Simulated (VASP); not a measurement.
Runs of VASP 6.6.1 on MnI3. The structure is that of space group Pm-3m (No. 221), or close to it. The cells are those of the table. 

```csv
level,potentials or basis,spin,cell,k mesh,cutoff (eV),gap on the mesh (eV),pressure (GPa),moment (μB)
PBE+U,"VASP PAW PBE potentials, release 64 (Mn_pv, I)",collinear,"a = 5.711 Å, 4 atoms",6 × 6 × 6,520,none,0.2,4.19
PBE+U,"VASP PAW PBE potentials, release 64 (Mn_pv, I)","collinear, ferromagnetic start","a = 5.749 Å, 4 atoms",6 × 6 × 6,520,none,(b),4.20
PBE+U,"VASP PAW PBE potentials, release 64 (Mn_pv, I)","collinear, ferromagnetic start","a = 5.749 Å, 4 atoms",3 × 3 × 3,500,none,-0.1,4.00
PBE+U,"VASP PAW PBE potentials, release 64 (Mn_pv, I)","collinear, ferromagnetic start","a = 5.690 Å, 4 atoms",4 × 4 × 4,500,none,0.4,4.38
PBE+U,"VASP PAW PBE potentials, release 64 (Mn_pv, I)","collinear, ferromagnetic start","a = 5.749 Å, 4 atoms",4 × 4 × 4,500,none,-0.1,4.38
LDA+U,"VASP PAW LDA potentials, release 64 (Mn_pv, I)","collinear, ferromagnetic start","a = 5.749 Å, 4 atoms",6 × 6 × 6,520,none,-2.4,4.34
PBE+U,"VASP PAW PBE potentials, release 64 (Mn_pv, I)","collinear, ferromagnetic start","a = 5.690 Å, 4 atoms",3 × 3 × 3,500,none,0.4,4.00
PBE+U,"VASP PAW PBE potentials, release 64 (Mn_pv, I)",collinear,"a = 5.749 Å, 4 atoms",4 × 4 × 4,500,none,-0.1,4.38
PBE+U,"VASP PAW PBE potentials, release 64 (Mn_pv, I)",collinear,"a = 5.698 Å, 4 atoms",4 × 4 × 4,500,none,0.4,4.38
PBE+U,"VASP PAW PBE potentials, release 64 (Mn_pv, I)",off,"a = 5.749 Å, 4 atoms",6 × 6 × 6,500,none,(a),-
```

Alike in all rows: task single point; Mn d U = 3.9 eV; smearing gaussian 0.05 eV.

Question: Fill in the values left out.

Answer: (a) -2.6; (b) -0.2.

Caveats: some runs use coarse meshes; spin-orbit coupling is left out, which moves the levels of the heavy elements; U without spin polarisation on a metal has little footing (at least some runs).

A k mesh can miss the band edges, and the runs leave out spin-orbit coupling on I.

A gap of «none» marks levels without a gap at the run's occupations.

Wall-clock times with 4 atoms in the input: PBE+U single point (9 runs), 71 s to 3.2 min each; LDA+U single point, 2.7 min. They ran on one MPI rank of Intel Xeon 6975P-C (Granite Rapids) or Intel Xeon 8259CL. Launch command: `mpirun -np 1 vasp_std > vasp.out`. This isn't a like-for-like benchmark. The hosts were shared with other jobs, which can slow a run.
